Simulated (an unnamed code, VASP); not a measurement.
# AlNi: VASP beside the unnamed code

```
Ni Al
1.0
     2.88100    0.00000    0.00000
     0.00000    2.88100    0.00000
     0.00000    0.00000    2.88100
Ni Al
1 1
Direct
  0.50000 0.50000 0.50000
  0.00000 0.00000 0.00000
```

Alike in both runs: functional r2SCAN; k mesh 9 × 9 × 9; occupations gaussian, width 0.01 eV; collinear spin; Hubbard terms Ni d U = 7.0 eV.

```csv
,VASP,unnamed code
version,VASP 6.6.1,unnamed code
potentials or method,"VASP PAW PBE potentials, release 64 (Ni_sv_GW, Al)",unnamed-code PAW
plane-wave cutoff (eV),760,500
valence electrons in the cell,21,21
task,single point,band structure
```

The unnamed code gave:

| Item | Value |
| --- | --- |
| gap on the k mesh at the Fermi level (eV) | none |
| pressure (GPa) | -4.7 |
| net moment per atom (μB) | 0.00 |
| size of the moment on the site where the two differ most (μB) | 0.00 |

Task: What did VASP give for the same quantities?

Result: gap on the k mesh at the Fermi level (eV): none; pressure (GPa): -5.8; net moment per atom (μB): 0.07; size of the moment on the site where the two differ most (μB): 0.15.

VASP's potentials were made for PBE, not for r2SCAN. Site moments also hang on the region over which each program counts them. The programs project onto different local orbitals, so the same U acts differently, and such runs can settle in different states. A gap of «none» marks a metal or a gap that the smearing closes.

Noted on the unnamed code's run: the magnetic or orbital state may not be the lowest.

Time and hardware:

- unnamed code: 107 s of wall time on 2 threads of an Intel Xeon at 2.5 GHz (Skylake/Cascade Lake), started by `dft run input.yaml --threads 2 --pin off --max-ram 5632MiB --backend cpu --events-out ev --progress --plain --runs-dir out`.

Each time is that of a single run on a host shared with other jobs, which can slow it. A run may also have computed things that aren't shown. The unnamed code was a development build. These times show the scale of the cost.
